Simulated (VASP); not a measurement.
Runs of VASP 6.6.1 on RbCl. The structure is that of space group Fm-3m (No. 225), or close to it. The cells are those of the table. 

```tsv
task	cell	cutoff (eV)	gap on the mesh (eV)	pressure (GPa)
electric field gradients	a = 4.568 Å, angles 60.0°, 2 atoms	400	5.18	2.0
single point	a = 4.568 Å, angles 60.0°, 2 atoms	500	5.18	2.0
electric field gradients	a = 4.661 Å, angles 60.0°, 2 atoms	400	(a)	0.8
single point	a = 4.691 Å, angles 60.0°, 2 atoms	500	4.92	0.4
electric field gradients	a = 4.599 Å, angles 60.0°, 2 atoms	400	5.11	1.6
single point	a = 4.599 Å, angles 60.0°, 2 atoms	500	5.11	1.6
electric field gradients	a = 4.691 Å, angles 60.0°, 2 atoms	400	4.92	0.4
```

Alike in all rows: level PBE; potentials or basis VASP PAW PBE potentials, release 64 (Rb_sv, Cl); no spin polarisation; k mesh 6 × 6 × 6; smearing fermi-dirac 0.03 eV.

Problem. Estimate the missing entries.

Solution. (a) 4.98.

A k mesh can miss the band edges, and the runs leave out spin-orbit coupling on Rb.

Cost: 7 timed runs behind this (inputs of 2 atoms) took 23 to 36 s of wall time each (median 28 s), on one MPI rank of Intel Xeon 8259CL. Launch command: `mpirun -np 1 vasp_std > vasp.out`. The hosts were shared with other jobs.
